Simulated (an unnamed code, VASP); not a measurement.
# BP in VASP and in the unnamed code

```
B P
1.0
     0.00000    2.24538    2.24538
     2.24538    0.00000    2.24538
     2.24538    2.24538    0.00000
B P
1 1
Direct
  0.00000 0.00000 0.00000
  0.25000 0.25000 0.25000
```

Alike in both runs: task single point; functional LDA; k mesh 10 × 10 × 10; occupations gaussian, width 0.02 eV; no spin polarisation.

|  | VASP | unnamed code |
| --- | --- | --- |
| version | VASP 6.6.1 | unnamed code |
| potentials or method | VASP PAW LDA potentials, release 64 (B, P), cutoff 500 eV | scalar-relativistic, plane waves, PAW |
| valence electrons in the cell | 8 | 8 |

The unnamed code gave:

```
gap on the k mesh at the Fermi level (eV) : 1.15
least direct gap on the mesh (eV)         : 3.43
pressure (GPa)                            : 0.0
```

Q: What did VASP give for the same quantities?

A: gap on the k mesh at the Fermi level (eV): 1.15; least direct gap on the mesh (eV): 3.43; pressure (GPa): -0.1.

LDA's correlation is that of Perdew and Zunger in VASP and of Perdew and Wang (1992) in the unnamed code.

How long it took:

|  | VASP | unnamed code |
| --- | --- | --- |
| wall time | not given | 1.1 s |
| run on | 1 core | 4 threads |
| processor | Intel Xeon Platinum 8375C (Ice Lake) | Intel Xeon at 2.7 GHz |
| launch command | `mpirun -np 1 vasp_std > vasp.out` | `dft run input.yaml --threads 4 --pin off --max-ram 12288MiB --backend cpu --events-out ev --progress --plain --runs-dir out` |

Each run was timed once on a host shared with other jobs, which can slow it. A time includes anything else that the run computed. The unnamed code was a development build. These times show the scale of the cost.
